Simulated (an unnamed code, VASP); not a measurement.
AlN: VASP beside the unnamed code

Contents of INCAR:

```
PREC = Accurate ; ENCUT = 600
EDIFF = 1E-6 ; ISMEAR = -1
SIGMA = 0.02 ; LREAL = F
LASPH = T ; NELM = 120
ALGO = Normal ; ISIF = 2
LWAVE = F ; LCHARG = F
GGA = PS ; NBANDS = 11
GGA_COMPAT = F
```

Contents of KPOINTS:

```
Automatic mesh
0
Gamma
  8 8 8
```

The input POSCAR:

```
AlN
1.0
    0.0984500000      2.0182250000      2.0182250000
    2.0182250000      0.0984500000      2.0182250000
    2.0182250000      2.0182250000      0.0984500000
Al N
1 1
Direct
    0.0000000000      0.0000000000      0.0000000000
    0.5000000000      0.5000000000      0.5000000000
```

Input for the unnamed code:

```yaml
crystal:
  lattice:
    - [0.09845000000000001, 2.018225, 2.018225]
    - [2.018225, 0.09845000000000001, 2.018225]
    - [2.018225, 2.018225, 0.09845000000000001]
  atoms:
    - { symbol: Al, position: [0.0, 0.0, 0.0] }
    - { symbol: "N", position: [0.5, 0.5, 0.5] }
basis:
  ecutwfc: 520.0
kpoints:
  mp_grid:
    grid: [8, 8, 8]
hamiltonian:
  xc: pbesol
  pseudopotentials:
    kind: paw
scf:
  occupations:
    method: fermi_dirac
    width: 0.02
output:
  stress: true
```

Alike in both runs: task single point; functional PBEsol; k mesh 8 × 8 × 8; occupations fermi-dirac, width 0.02 eV; no spin polarisation.

```csv
,VASP,unnamed code
version,VASP 6.6.1,unnamed code
potentials or method,"VASP PAW PBE potentials, release 64 (Al, N), cutoff 600 eV","plane waves, PAW"
valence electrons in the cell,8,8
```

```tsv
	VASP	unnamed code	unnamed code less VASP
pressure (GPa)	25.8	26.0	+0.17
traceless stress, the component that is largest in VASP (GPa)	-18.60	-18.57	+0.029
```

VASP's potentials were made for PBE, not for PBEsol. With one functional, cell and mesh, what is left measures potentials, basis and numerics.
